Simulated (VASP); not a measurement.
# VCo: single point with LDA

The system is VCo.

```
CELL_PARAMETERS angstrom
2.89043 0.00000 0.00000
0.00000 2.89043 0.00000
0.00000 0.00000 2.89043
ATOMIC_POSITIONS crystal
V 0.00000 0.00000 0.00000
Co 0.50000 0.50000 0.50000
```

* Program: VASP 6.6.1
* Task: single point
* Functional: LDA
* Potentials or basis: VASP PAW LDA potentials, release 64 (V_sv, Co)
* Cutoff: 600 eV
* k mesh: 11 × 11 × 11
* Occupations: fermi-dirac, width 0.1 eV
* Spin: collinear spin, ferromagnetic start
* Starting moments: [1.5, 2.5] μB

| Property | Result |
| --- | --- |
| Pressure | -15.3 GPa |
| Net moment | 1.45 μB per cell |
| Site moments | V +0.50; Co +0.91 μB |
| Valence electrons inside the program's atomic spheres | V 11.58; Co 8.38 |

Levels at points of the mesh, in eV from the Fermi level:
Spin up:
| k point | band 10 | band 11 | band 12 | band 13 | band 14 | band 15 |
| --- | --- | --- | --- | --- | --- | --- |
| (0.00, 0.00, 0.00) | -2.02 | 0.01 | 0.01 | 1.79 | 1.79 | 1.79 |
Spin down:
```
           k point  band 8  band 9  band 10  band 11  band 12  band 13
(0.00, 0.00, 0.00)   -1.41   -1.41    -1.41     0.76     0.76     2.28
```

Run time: 44 s on 1 thread of Intel(R) Xeon(R) Processor (Emerald Rapids), on a shared host, peak memory 0.17 GiB.

Caveat: the cell stands under tension.
